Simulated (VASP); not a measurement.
# Ga2O3 (R-3c) in VASP: single point with LDA

Aim: the single point of Ga2O3 with LDA.

Program: VASP 6.6.1. These are calculated values, not measurements. Logs are shortened: lines on timing, memory, paths and dates and some standing lists are left out, and cuts for length are marked.

### Step 1. The cell of the first run

Symmetry: R-3c, No. 167, trigonal system. Conventional cell: a = 4.950 Å, b = 4.950 Å, c = 13.306 Å, α = 90.00°, β = 90.00°, γ = 120.00°. Ga (site symmetry 3) has 6 O at 1.91 to 2.06 Å within 2.5 Å. Within 2.7 Å of O (site symmetry 2) lie 4 Ga at 1.91 to 2.06 Å and 4 O at 2.60 to 2.69 Å.

### Step 2. Single point, LDA

Contents of INCAR:

```
SYSTEM = Ga2O3
ALGO = Normal
EDIFF = 1E-6
ENCUT = 520
ISIF = 2
ISMEAR = 0
LASPH = .TRUE.
LCHARG = .FALSE.
LREAL = .FALSE.
LWAVE = .FALSE.
NBANDS = 55
NELM = 100
PREC = Accurate
SIGMA = 0.02
```

Contents of KPOINTS:

```
k-points
0
G
  9 9 9
  0 0 0
```

Contents of POSCAR:

```
Ga2O3
1.0
    2.4750032069      1.4289437677      4.4354234120
   -2.4750032069      1.4289437677      4.4354234120
    0.0000000000     -2.8578875354      4.4354234120
Ga O
4 6
Direct
    0.3557622054      0.3557622054      0.3557622054
    0.1442377946      0.1442377946      0.1442377946
    0.6442377946      0.6442377946      0.6442377946
    0.8557622054      0.8557622054      0.8557622054
    0.5527883815      0.9472116185      0.2500000000
    0.2500000000      0.5527883815      0.9472116185
    0.9472116185      0.2500000000      0.5527883815
    0.4472116185      0.0527883815      0.7500000000
    0.7500000000      0.4472116185      0.0527883815
    0.0527883815      0.7500000000      0.4472116185
```

Potentials or basis: VASP PAW LDA potentials, release 64 (Ga_d, O).

Launch:

```console
> cat potpaw_LDA.64/Ga_d/POTCAR potpaw_LDA.64/O/POTCAR > POTCAR
> mpirun -np 1 vasp_std > vasp.out
```

OUTCAR:

```text
SYSTEM = Ga2O3
   EDIFF = 1E-6
   ENCUT = 520
   ISIF = 2
   ISMEAR = 0
   LASPH = .TRUE.
   LREAL = .FALSE.
   NELM = 100
   PREC = Accurate

 ion  position               nearest neighbor table
   1  0.356  0.356  0.356-   9 1.91   8 1.91  10 1.91   7 2.06   6 2.06   5 2.06   2 2.81   3 2.92
                             3 2.92   3 2.92
   2  0.144  0.144  0.144-  10 1.91   8 1.91   9 1.91   7 2.06   6 2.06   5 2.06   1 2.81   4 2.92
                             4 2.92   4 2.92
   3  0.644  0.644  0.644-   6 1.91   5 1.91   7 1.91   9 2.06  10 2.06   8 2.06   4 2.81   1 2.92
                             1 2.92   1 2.92
   4  0.856  0.856  0.856-   7 1.91   5 1.91   6 1.91   9 2.06  10 2.06   8 2.06   3 2.81   2 2.92
                             2 2.92   2 2.92
   5  0.553  0.947  0.250-   3 1.91   4 1.91   1 2.06   2 2.06
   6  0.250  0.553  0.947-   3 1.91   4 1.91   1 2.06   2 2.06
   7  0.947  0.250  0.553-   4 1.91   3 1.91   1 2.06   2 2.06
   8  0.447  0.053  0.750-   1 1.91   2 1.91   3 2.06   4 2.06
   9  0.750  0.447  0.053-   1 1.91   2 1.91   3 2.06   4 2.06
  10  0.053  0.750  0.447-   2 1.91   1 1.91   3 2.06   4 2.06

  LATTYP: Found a trigonal (rhomboedric) cell.
 ALAT       =     5.2764099546
 COS(alpha) =     0.5599475274

  Lattice vectors:

 A1 = (   2.4750032069,   1.4289437677,   4.4354234120)
 A2 = (  -2.4750032069,   1.4289437677,   4.4354234120)
 A3 = (   0.0000000000,  -2.8578875354,   4.4354234120)

Analysis of symmetry for initial positions (statically):
=====================================================================
 Subroutine PRICEL returns:
 Original cell was already a primitive cell.

 Routine SETGRP: Setting up the symmetry group for a
 trigonal (rhombohedral) supercell.

 Subroutine GETGRP returns: Found 12 space group operations
 (whereof  6 operations were pure point group operations)
 out of a pool of 12 trial point group operations.

The static configuration has the point symmetry S_6 .
 The point group associated with its full space group is D_3d.

Analysis of symmetry for dynamics (positions and initial velocities):
=====================================================================
 Subroutine PRICEL returns:
 Original cell was already a primitive cell.

 Routine SETGRP: Setting up the symmetry group for a
 trigonal (rhombohedral) supercell.

 Subroutine GETGRP returns: Found 12 space group operations
 (whereof  6 operations were pure point group operations)
 out of a pool of 12 trial point group operations.

The dynamic configuration has the point symmetry S_6 .
 The point group associated with its full space group is D_3d.

 Subroutine INISYM returns: Found 12 space group operations
 (whereof  6 operations are pure point group operations),
 and found     1 'primitive' translations

----------------------------------------------------------------------------------------

                                     Primitive cell

  volume of cell :      94.1190

  direct lattice vectors                    reciprocal lattice vectors
     2.475003207  1.428943768  4.435423412     0.202019940  0.116636267  0.075152540
    -2.475003207  1.428943768  4.435423412    -0.202019940  0.116636267  0.075152540
     0.000000000 -2.857887535  4.435423412     0.000000000 -0.233272534  0.075152540

  length of vectors
     5.276409955  5.276409955  5.276409955     0.245079537  0.245079537  0.245079537

  position of ions in fractional coordinates (direct lattice)
     0.355762205  0.355762205  0.355762205
     0.144237795  0.144237795  0.144237795
     0.644237795  0.644237795  0.644237795
     0.855762205  0.855762205  0.855762205
     0.552788382  0.947211618  0.250000000
     0.250000000  0.552788382  0.947211618
     0.947211618  0.250000000  0.552788382
     0.447211618  0.052788382  0.750000000
     0.750000000  0.447211618  0.052788382
     0.052788382  0.750000000  0.447211618

  ion indices of the primitive-cell ions
   primitive index   ion index
                 1           1
                 2           2
                 3           3
                 4           4
                 5           5
                 6           6
                 7           7
                 8           8
                 9           9
                10          10

----------------------------------------------------------------------------------------

 KPOINTS: k-points

Automatic generation of k-mesh.
 Grid dimensions read from file:
 generate k-points for:    9    9    9

 Generating k-lattice:

  Cartesian coordinates                     Fractional coordinates (reciprocal lattice)
     0.022446660  0.012959585  0.008350282     0.111111111  0.000000000  0.000000000
    -0.022446660  0.012959585  0.008350282     0.000000000  0.111111111  0.000000000
     0.000000000 -0.025919170  0.008350282     0.000000000  0.000000000  0.111111111

  Length of vectors
     0.027231060  0.027231060  0.027231060

  Shift w.r.t. Gamma in fractional coordinates (k-lattice)
     0.000000000  0.000000000  0.000000000

 Subroutine IBZKPT returns following result:
 ===========================================

 Found     85 irreducible k-points:

 Following reciprocal coordinates:
            Coordinates               Weight
  0.000000  0.000000  0.000000      1.000000
  0.111111  0.000000  0.000000      6.000000
  0.222222  0.000000  0.000000      6.000000
  0.333333  0.000000 -0.000000      6.000000
  0.444444  0.000000  0.000000      6.000000
  0.111111  0.111111 -0.000000      6.000000
[... 16 lines left out ...]
 -0.333333  0.333333  0.000000      6.000000
  0.444444  0.444444  0.000000      6.000000
 [... further k-points ...]
   k-points           NKPTS =     85   k-points in BZ     NKDIM =     85   number of bands    NBANDS=     55
   number of dos      NEDOS =    301   number of ions     NIONS =     10
   total plane-waves  NPLWV =  64000
   dimension x,y,z NGX =    40 NGY =   40 NGZ =   40
   dimension x,y,z NGXF=    80 NGYF=   80 NGZF=   80
   ions per type =               4   6
   NGX,Y,Z   is equivalent  to a cutoff of  12.60, 12.60, 12.60 a.u.
   NGXF,Y,Z  is equivalent  to a cutoff of  25.21, 25.21, 25.21 a.u.
 SYSTEM =  Ga2O3
   PREC   = accura    normal or accurate (medium, high low for compatibility)
   ISTART =      0    job   : 0-new  1-cont  2-samecut
   ICHARG =      2    charge: 1-file 2-atom 10-const
   ISPIN  =      1    spin polarized calculation?
   LNONCOLLINEAR =      F non collinear calculations
   LSORBIT =      F    spin-orbit coupling
   LASPH  =      T    aspherical Exc in radial PAW
   ENCUT  =  520.0 eV  38.22 Ry    6.18 a.u.   9.81  9.81  9.81*2*pi/ulx,y,z
   NELM   =    100;   NELMIN=  2; NELMDL= -5     # of ELM steps
   EDIFF  = 0.1E-05   stopping-criterion for ELM
   LREAL  =      F    real-space projection
   EDIFFG = 0.1E-04   stopping-criterion for IOM
   NSW    =      0    number of steps for IOM
   IBRION =     -1    ionic relax: 0-MD 1-quasi-New 2-CG
   NFREE  =      0    steps in history (QN), initial steepest desc. (CG)
   ISIF   =      2    stress and relaxation
   ISYM   =      2    0-nonsym 1-usesym 2-fastsym
   POTIM  = 0.5000    time-step for ionic-motion
   TEBEG  =    0.0;   TEEND  =   0.0 temperature during run
   PSTRESS=    0.0 pullay stress
   NELECT =      88.0000    total number of electrons
   NUPDOWN=      -1.0000    fix difference up-down
   EMIN   =  10.00;   EMAX   =-10.00  energy-range for DOS
   EFERMI =   0.00;   METHOD = LEGACY
   ISMEAR =     0;   SIGMA  =   0.02  broadening in eV -4-tet -1-fermi 0-gaus
   EFERMI_NEDOS =   21; number of points for ismear=-14 and -15
   IALGO  =     38    algorithm
   IMIX   =      4    mixing-type and parameters
     AMIX     =   0.40;   BMIX     =  1.00
     AMIX_MAG =   1.60;   BMIX_MAG =  1.00
  volume/ion in A,a.u.               =       9.41        63.51
  Fermi-wavevector in a.u.,A,eV,Ry     =   1.600823  3.025117 34.866755  2.562634
  Thomas-Fermi vector in A             =   2.697898
   LORBIT       =      0    0 simple, 1 ext, 2 COOP (PROOUT), +10 PAW based schemes
   GGA     = CA    functional components
   LHFCALC =     F    Hartree Fock is set to
   AEXX    =    0.0000 exact exchange contribution
   IVDW    =     0    specifies the selected vdW correction
   LEPSILON=     F    determine dielectric tensor
   LRPA    =     F    only Hartree local field effects (RPA)
 non-spin polarized calculation
 Gauss-broadening in eV      SIGMA  =   0.02
  energy-cutoff  :      520.00
  volume of cell :       94.12
 maximum number of plane-waves:      2550
   NGX = 19   NGY = 19   NGZ = 19

 number of electron      87.9999985 magnetization

 Free energy of the ion-electron system (eV)
  ---------------------------------------------------
  ext. energy  EPLUGINS =         0.00000000
  ---------------------------------------------------
  free energy    TOTEN  =       -68.26626505 eV

  energy without entropy =      -68.26626505  energy(sigma->0) =      -68.26626505

 E-fermi :   4.6865     XC(G=0): -12.8969

 val. band max:        4.5343325798   @ k =  -0.2222   0.1111  -0.0000
 cond. band min:       7.6057820864   @ k =   0.0000   0.0000   0.0000
 fundamental gap:      3.0714495067
 Fermi energy:         4.6865019894

 k-point     1 :       0.0000    0.0000    0.0000
  band No.  band energies     occupation
      1     -14.4709      2.00000
      2     -12.2942      2.00000
      3     -12.2942      2.00000
      4     -12.2381      2.00000
      5     -12.2193      2.00000
      6     -12.2193      2.00000
[... 47 lines left out ...]
     54      15.6550      0.00000
     55      16.9551      0.00000

 k-point     2 :       0.1111    0.0000    0.0000
  band No.  band energies     occupation
      1     -14.4102      2.00000
      2     -12.3367      2.00000
      3     -12.2952      2.00000
      4     -12.2920      2.00000
      5     -12.2274      2.00000
      6     -12.2042      2.00000
[... 1268 lines left out ...]
 k-point    24 :       0.4444    0.4444    0.0000
  band No.  band energies     occupation
      1     -13.5399      2.00000
      2     -12.6992      2.00000
      3     -12.6901      2.00000
      4     -12.5166      2.00000
      5     -12.3204      2.00000
      6     -12.2558      2.00000
[... 47 lines left out ...]
     54      16.2688      0.00000
     55      16.6730      0.00000

 [... further k-points ...]

------------------------ aborting loop because EDIFF is reached ----------------------------------------

  FORCE on cell =-STRESS in cart. coord.  units (eV):
  Direction    XX          YY          ZZ          XY          YZ          ZX
  --------------------------------------------------------------------------------------
  -------------------------------------------------------------------------------------
  Total        1.3325877      1.3325877      1.0463351     -0.0000000      0.0000000      0.0000000
  in kB       22.6844963     22.6844963     17.8116487     -0.0000000      0.0000000      0.0000000
  external PRESSURE =      21.0602137 kB  Pullay stress =       0.0000000 kB

 VOLUME and BASIS-vectors are now :
 -----------------------------------------------------------------------------
  energy-cutoff  :      520.00
  volume of cell :       94.12
      direct lattice vectors                 reciprocal lattice vectors
     2.475003207  1.428943768  4.435423412     0.202019940  0.116636267  0.075152540
    -2.475003207  1.428943768  4.435423412    -0.202019940  0.116636267  0.075152540
     0.000000000 -2.857887535  4.435423412     0.000000000 -0.233272534  0.075152540

 POSITION                                       TOTAL-FORCE (eV/Angst)
 -----------------------------------------------------------------------------------
      0.00000      0.00000      4.73387        -0.000000     -0.000000     -0.016928
      0.00000      0.00000      1.91927        -0.000000     -0.000000      0.016928
      0.00000      0.00000      8.57240        -0.000000     -0.000000      0.016928
      0.00000      0.00000     11.38700        -0.000000     -0.000000     -0.016928
     -0.97620      1.42894      7.76199        -0.025810     -0.000000     -0.000000
     -0.74940     -1.55988      7.76199         0.012905     -0.022352     -0.000000
      1.72560      0.13094      7.76199         0.012905      0.022352     -0.000000
      0.97620     -1.42894      5.54428         0.025810     -0.000000     -0.000000
      0.74940      1.55988      5.54428        -0.012905      0.022352     -0.000000
     -1.72560     -0.13094      5.54428        -0.012905     -0.022352     -0.000000
 -----------------------------------------------------------------------------------
    total drift:                                0.000000     -0.000000     -0.000000

  FREE ENERGIE OF THE ION-ELECTRON SYSTEM (eV)
  ---------------------------------------------------
  free  energy   TOTEN  =       -68.2662650490 eV

  energy  without entropy=      -68.2662650490  energy(sigma->0) =      -68.26626505
```

Wall time 10 min (1 thread of Intel Xeon (Emerald Rapids), shared host); peak memory 0.42 GiB.

Results:

```
Free energy            : -68.2663 eV
Pressure               : 2.1 GPa
Largest force          : 0.026 eV/Å
Band gap on the k mesh : 3.07 eV (least direct gap 3.33 eV)
```

Forces in eV/Å, atoms in the order of the input:
```
Ga   0.000  0.000 -0.017
Ga   0.000  0.000  0.017
Ga   0.000  0.000  0.017
Ga   0.000  0.000 -0.017
O   -0.026  0.000  0.000
O    0.013 -0.022  0.000
O    0.013  0.022  0.000
O    0.026  0.000  0.000
O   -0.013  0.022  0.000
O   -0.013 -0.022  0.000
```

Levels at points of the mesh, in eV from the valence-band top:
```csv
k point,band 42,band 43,band 44,band 45,band 46,band 47
"(0.00, 0.00, 0.00)",-0.30,-0.26,-0.26,3.07,6.75,6.82
```

A k mesh can miss the band edges.
